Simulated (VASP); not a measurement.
# NiO (Fm-3m) in VASP: a series of runs

NiO is run at these levels: PBE; tasks: single point.

Program: VASP 6.6.1. These are calculated values, not measurements. Logs are shortened: lines on timing, memory, paths and dates and some standing lists are left out, and cuts for length are marked.

**Experimental background.**

“Local correlations, non-local screening, multiplets, and band formation in NiO”, 2012, arxiv:1210.6675 quotes, for a bulk crystal of NiO: band gap 4.3 eV.

How close the calculation comes is told below.

**1. The cell of the first run**

The structure is cubic, space group Fm-3m (No. 225). The conventional cell has a = 4.103 Å, b = 4.103 Å, c = 4.103 Å, α = 90.00°, β = 90.00°, γ = 90.00°. Within 2.7 Å of Ni (site symmetry m-3m) lie 6 O at 2.05 Å. O (site symmetry m-3m) has 6 Ni at 2.05 Å within 2.7 Å.

**2. Single point, PBE (volume scaled by 0.960)**

File INCAR:

```
SYSTEM = NiO
PREC = Accurate
ENCUT = 520
EDIFF = 1E-6
ISMEAR = 0
SIGMA = 0.05
LREAL = .False.
LASPH = .True.
NELM = 80
ALGO = Normal
ISIF = 2
LWAVE = .False.
LCHARG = .False.
GGA = PE
NBANDS = 15
```

File KPOINTS:

```
regular mesh
0
Gamma
  14 14 14
  0 0 0
```

File POSCAR:

```
NiO
1.0
    0.0000000000      2.0515235726      2.0515235726
    2.0515235726      0.0000000000      2.0515235726
    2.0515235726      2.0515235726      0.0000000000
Ni O
1 1
Direct
    0.0000000000      0.0000000000      0.0000000000
    0.5000000000      0.5000000000      0.5000000000
```

Potentials or basis: VASP PAW PBE potentials, release 64 (Ni, O).

Started as:

```bash
$ cat potpaw_PBE.64/Ni/POTCAR potpaw_PBE.64/O/POTCAR > POTCAR
$ mpirun -np 1 vasp_std > vasp.out
```

OUTCAR:

```text
SYSTEM = NiO
   PREC = Accurate
   ENCUT = 520
   EDIFF = 1E-6
   ISMEAR = 0
   LREAL = .False.
   LASPH = .True.
   NELM = 80
   ISIF = 2
   GGA = PE

 ion  position               nearest neighbor table
   1  0.000  0.000  0.000-   2 2.05   2 2.05   2 2.05   2 2.05   2 2.05   2 2.05
   2  0.500  0.500  0.500-   1 2.05   1 2.05   1 2.05   1 2.05   1 2.05   1 2.05

  LATTYP: Found a face centered cubic cell.
 ALAT       =     4.1030471452

  Lattice vectors:

 A1 = (   0.0000000000,   2.0515235726,   2.0515235726)
 A2 = (   2.0515235726,   0.0000000000,   2.0515235726)
 A3 = (   2.0515235726,   2.0515235726,   0.0000000000)

Analysis of symmetry for initial positions (statically):
=====================================================================
 Subroutine PRICEL returns:
 Original cell was already a primitive cell.

 Routine SETGRP: Setting up the symmetry group for a
 face centered cubic supercell.

 Subroutine GETGRP returns: Found 48 space group operations
 (whereof 48 operations were pure point group operations)
 out of a pool of 48 trial point group operations.

The static configuration has the point symmetry O_h .

Analysis of symmetry for dynamics (positions and initial velocities):
=====================================================================
 Subroutine PRICEL returns:
 Original cell was already a primitive cell.

 Routine SETGRP: Setting up the symmetry group for a
 face centered cubic supercell.

 Subroutine GETGRP returns: Found 48 space group operations
 (whereof 48 operations were pure point group operations)
 out of a pool of 48 trial point group operations.

The dynamic configuration has the point symmetry O_h .

 Subroutine INISYM returns: Found 48 space group operations
 (whereof 48 operations are pure point group operations),
 and found     1 'primitive' translations

----------------------------------------------------------------------------------------

                                     Primitive cell

  volume of cell :      17.2687

  direct lattice vectors                    reciprocal lattice vectors
     0.000000000  2.051523573  2.051523573    -0.243721304  0.243721304  0.243721304
     2.051523573  0.000000000  2.051523573     0.243721304 -0.243721304  0.243721304
     2.051523573  2.051523573  0.000000000     0.243721304  0.243721304 -0.243721304

  length of vectors
     2.901292460  2.901292460  2.901292460     0.422137681  0.422137681  0.422137681

  position of ions in fractional coordinates (direct lattice)
     0.000000000  0.000000000  0.000000000
     0.500000000  0.500000000  0.500000000

  ion indices of the primitive-cell ions
   primitive index   ion index
                 1           1
                 2           2

----------------------------------------------------------------------------------------

 KPOINTS: regular mesh

Automatic generation of k-mesh.
 Grid dimensions read from file:
 generate k-points for:   14   14   14

 Generating k-lattice:

  Cartesian coordinates                     Fractional coordinates (reciprocal lattice)
    -0.017408665  0.017408665  0.017408665     0.071428571  0.000000000  0.000000000
     0.017408665 -0.017408665  0.017408665     0.000000000  0.071428571  0.000000000
     0.017408665  0.017408665 -0.017408665     0.000000000  0.000000000  0.071428571

  Length of vectors
     0.030152692  0.030152692  0.030152692

  Shift w.r.t. Gamma in fractional coordinates (k-lattice)
     0.000000000  0.000000000  0.000000000

 Subroutine IBZKPT returns following result:
 ===========================================

 Found    104 irreducible k-points:

 Following reciprocal coordinates:
            Coordinates               Weight
  0.000000  0.000000  0.000000      1.000000
  0.071429  0.000000  0.000000      8.000000
  0.142857  0.000000  0.000000      8.000000
  0.214286  0.000000  0.000000      8.000000
  0.285714  0.000000  0.000000      8.000000
  0.357143  0.000000  0.000000      8.000000
[... 16 lines left out ...]
  0.214286  0.142857  0.000000     24.000000
  0.285714  0.142857  0.000000     24.000000
 [... further k-points ...]
   k-points           NKPTS =    104   k-points in BZ     NKDIM =    104   number of bands    NBANDS=     15
   number of dos      NEDOS =    301   number of ions     NIONS =      2
   total plane-waves  NPLWV =  13824
   dimension x,y,z NGX =    24 NGY =   24 NGZ =   24
   dimension x,y,z NGXF=    48 NGYF=   48 NGZF=   48
   ions per type =               1   1
   NGX,Y,Z   is equivalent  to a cutoff of  13.75, 13.75, 13.75 a.u.
   NGXF,Y,Z  is equivalent  to a cutoff of  27.50, 27.50, 27.50 a.u.
 SYSTEM =  NiO
   PREC   = accura    normal or accurate (medium, high low for compatibility)
   ISTART =      0    job   : 0-new  1-cont  2-samecut
   ICHARG =      2    charge: 1-file 2-atom 10-const
   ISPIN  =      1    spin polarized calculation?
   LNONCOLLINEAR =      F non collinear calculations
   LSORBIT =      F    spin-orbit coupling
   LASPH  =      T    aspherical Exc in radial PAW
   ENCUT  =  520.0 eV  38.22 Ry    6.18 a.u.   5.39  5.39  5.39*2*pi/ulx,y,z
   NELM   =     80;   NELMIN=  2; NELMDL= -5     # of ELM steps
   EDIFF  = 0.1E-05   stopping-criterion for ELM
   LREAL  =      F    real-space projection
   EDIFFG = 0.1E-04   stopping-criterion for IOM
   NSW    =      0    number of steps for IOM
   IBRION =     -1    ionic relax: 0-MD 1-quasi-New 2-CG
   NFREE  =      0    steps in history (QN), initial steepest desc. (CG)
   ISIF   =      2    stress and relaxation
   ISYM   =      2    0-nonsym 1-usesym 2-fastsym
   POTIM  = 0.5000    time-step for ionic-motion
   TEBEG  =    0.0;   TEEND  =   0.0 temperature during run
   PSTRESS=    0.0 pullay stress
   NELECT =      16.0000    total number of electrons
   NUPDOWN=      -1.0000    fix difference up-down
   EMIN   =  10.00;   EMAX   =-10.00  energy-range for DOS
   EFERMI =   0.00;   METHOD = LEGACY
   ISMEAR =     0;   SIGMA  =   0.05  broadening in eV -4-tet -1-fermi 0-gaus
   EFERMI_NEDOS =   21; number of points for ismear=-14 and -15
   IALGO  =     38    algorithm
   IMIX   =      4    mixing-type and parameters
     AMIX     =   0.40;   BMIX     =  1.00
     AMIX_MAG =   1.60;   BMIX_MAG =  1.00
  volume/ion in A,a.u.               =       8.63        58.27
  Fermi-wavevector in a.u.,A,eV,Ry     =   1.595983  3.015971 34.656248  2.547162
  Thomas-Fermi vector in A             =   2.693817
   LORBIT       =      0    0 simple, 1 ext, 2 COOP (PROOUT), +10 PAW based schemes
   GGA     = PE    functional components
   LHFCALC =     F    Hartree Fock is set to
   AEXX    =    0.0000 exact exchange contribution
   IVDW    =     0    specifies the selected vdW correction
   LEPSILON=     F    determine dielectric tensor
   LRPA    =     F    only Hartree local field effects (RPA)
 non-spin polarized calculation
 Gauss-broadening in eV      SIGMA  =   0.05
  energy-cutoff  :      520.00
  volume of cell :       17.27
 maximum number of plane-waves:       487
 NGX is ok and might be reduce to    24
   NGX = 11   NGY = 11   NGZ = 11

 number of electron      15.9999990 magnetization

 Free energy of the ion-electron system (eV)
  ---------------------------------------------------
  ext. energy  EPLUGINS =         0.00000000
  ---------------------------------------------------
  free energy    TOTEN  =       -11.35852053 eV

  energy without entropy =      -11.35537285  energy(sigma->0) =      -11.35694669

 E-fermi :   8.6579     XC(G=0): -13.0012

 val. band max:        8.6480034920   @ k =  -0.4286   0.2857   0.0714
 cond. band min:       8.6662123663   @ k =  -0.3571   0.2857   0.1429
 fundamental gap:      0.0182088743
 Fermi energy:         8.6578881734

 k-point     1 :       0.0000    0.0000    0.0000
  band No.  band energies     occupation
      1     -12.2830      2.00000
      2       5.3517      2.00000
      3       5.3517      2.00000
      4       5.3517      2.00000
      5       6.6493      2.00000
      6       6.6493      2.00000
      7       6.6493      2.00000
      8       7.0138      2.00000
      9       7.0138      2.00000
     10      10.6150      0.00000
     11      26.6835      0.00000
     12      28.1871      0.00000
     13      28.1871      0.00000
     14      28.1871      0.00000
     15      32.2064      0.00000

 k-point     2 :       0.0714    0.0000    0.0000
  band No.  band energies     occupation
      1     -12.2203      2.00000
      2       4.8673      2.00000
      3       5.0624      2.00000
      4       5.0624      2.00000
      5       6.7116      2.00000
      6       6.7117      2.00000
      7       6.7935      2.00000
      8       7.3074      2.00000
      9       7.3074      2.00000
     10      10.9745      0.00000
     11      25.5065      0.00000
     12      28.0304      0.00000
     13      28.0305      0.00000
     14      28.8581      0.00000
     15      31.6163      0.00000

 k-point     3 :       0.1429    0.0000    0.0000
  band No.  band energies     occupation
      1     -12.0386      2.00000
      2       3.8612      2.00000
      3       4.5173      2.00000
      4       4.5173      2.00000
      5       6.8372      2.00000
      6       6.8372      2.00000
      7       6.9997      2.00000
      8       7.9167      2.00000
      9       7.9167      2.00000
     10      11.8309      0.00000
     11      23.7263      0.00000
     12      27.3768      0.00000
     13      27.3768      0.00000
     14      29.3974      0.00000
     15      31.1123      0.00000

 k-point     4 :       0.2143    0.0000    0.0000
  band No.  band energies     occupation
      1     -11.7620      2.00000
      2       2.7336      2.00000
      3       3.9743      2.00000
      4       3.9743      2.00000
      5       7.0099      2.00000
      6       7.0099      2.00000
      7       7.2060      2.00000
      8       8.5703      1.98671
      9       8.5704      1.98670
     10      12.8285      0.00000
     11      22.0363      0.00000
     12      26.2538      0.00000
     13      26.2538      0.00000
     14      29.7210      0.00000
     15      31.3784      0.00000
[... 307 lines left out ...]
 k-point    22 :       0.1429    0.1429    0.0000
  band No.  band energies     occupation
      1     -11.9671      2.00000
      2       3.3001      2.00000
      3       4.7578      2.00000
      4       4.7578      2.00000
      5       6.4393      2.00000
      6       7.0937      2.00000
      7       7.3027      2.00000
      8       7.3027      2.00000
      9       8.0340      2.00000
     10      12.3802      0.00000
     11      24.1004      0.00000
     12      26.6844      0.00000
     13      26.6844      0.00000
     14      26.7442      0.00000
     15      32.4106      0.00000

 k-point    23 :       0.2143    0.1429    0.0000
  band No.  band energies     occupation
      1     -11.7732      2.00000
      2       2.6731      2.00000
      3       4.3500      2.00000
      4       4.4467      2.00000
      5       6.4495      2.00000
      6       7.1621      2.00000
      7       7.4643      2.00000
      8       7.6549      2.00000
      9       8.3810      2.00000
     10      13.2039      0.00000
     11      23.0639      0.00000
     12      24.9437      0.00000
     13      26.1903      0.00000
     14      27.1128      0.00000
     15      33.3426      0.00000

 k-point    24 :       0.2857    0.1429    0.0000
  band No.  band energies     occupation
      1     -11.5055      2.00000
      2       2.0039      2.00000
      3       3.7478      2.00000
      4       4.0141      2.00000
      5       6.5993      2.00000
      6       7.3199      2.00000
      7       7.6005      2.00000
      8       8.1314      2.00000
      9       8.8669      0.00000
     10      14.0747      0.00000
     11      21.6266      0.00000
     12      23.6760      0.00000
     13      25.5492      0.00000
     14      27.9586      0.00000
     15      33.6836      0.00000

 [... further k-points ...]

------------------------ aborting loop because EDIFF is reached ----------------------------------------

  FORCE on cell =-STRESS in cart. coord.  units (eV):
  Direction    XX          YY          ZZ          XY          YZ          ZX
  --------------------------------------------------------------------------------------
  -------------------------------------------------------------------------------------
  Total        1.0157023      1.0157023      1.0157023      0.0000000      0.0000000      0.0000000
  in kB       94.2361362     94.2361362     94.2361362      0.0000000      0.0000000      0.0000000
  external PRESSURE =      94.2361362 kB  Pullay stress =       0.0000000 kB

 VOLUME and BASIS-vectors are now :
 -----------------------------------------------------------------------------
  energy-cutoff  :      520.00
  volume of cell :       17.27
      direct lattice vectors                 reciprocal lattice vectors
     0.000000000  2.051523573  2.051523573    -0.243721304  0.243721304  0.243721304
     2.051523573  0.000000000  2.051523573     0.243721304 -0.243721304  0.243721304
     2.051523573  2.051523573  0.000000000     0.243721304  0.243721304 -0.243721304

 POSITION                                       TOTAL-FORCE (eV/Angst)
 -----------------------------------------------------------------------------------
      0.00000      0.00000      0.00000        -0.000000      0.000000     -0.000000
      2.05152      2.05152      2.05152         0.000000     -0.000000      0.000000
 -----------------------------------------------------------------------------------
    total drift:                                0.000000     -0.000000     -0.000000

  FREE ENERGIE OF THE ION-ELECTRON SYSTEM (eV)
  ---------------------------------------------------
  free  energy   TOTEN  =       -11.3585205324 eV

  energy  without entropy=      -11.3553728536  energy(sigma->0) =      -11.35694669
```

Run time: 18 s. Hardware: 1 thread of Intel Xeon Platinum 8488C (Sapphire Rapids), shared host; peak memory 0.16 GiB.

Results:

| Item | Value |
| --- | --- |
| Free energy | -11.3585 eV |
| Pressure | 9.4 GPa |
| Band gap on the k mesh | zero (band 8 reaches 10.07 eV, above the bottom of band 9 at 7.01 eV) |

Caveat: the run has no spin polarisation; semilocal functionals often make such compounds metallic where correlation or magnetic order opens a gap, which also shifts bond lengths. Spin polarisation is off, so any magnetic state and its effect on volume and gap are missing.

(Part 1 of 3 ends here.)
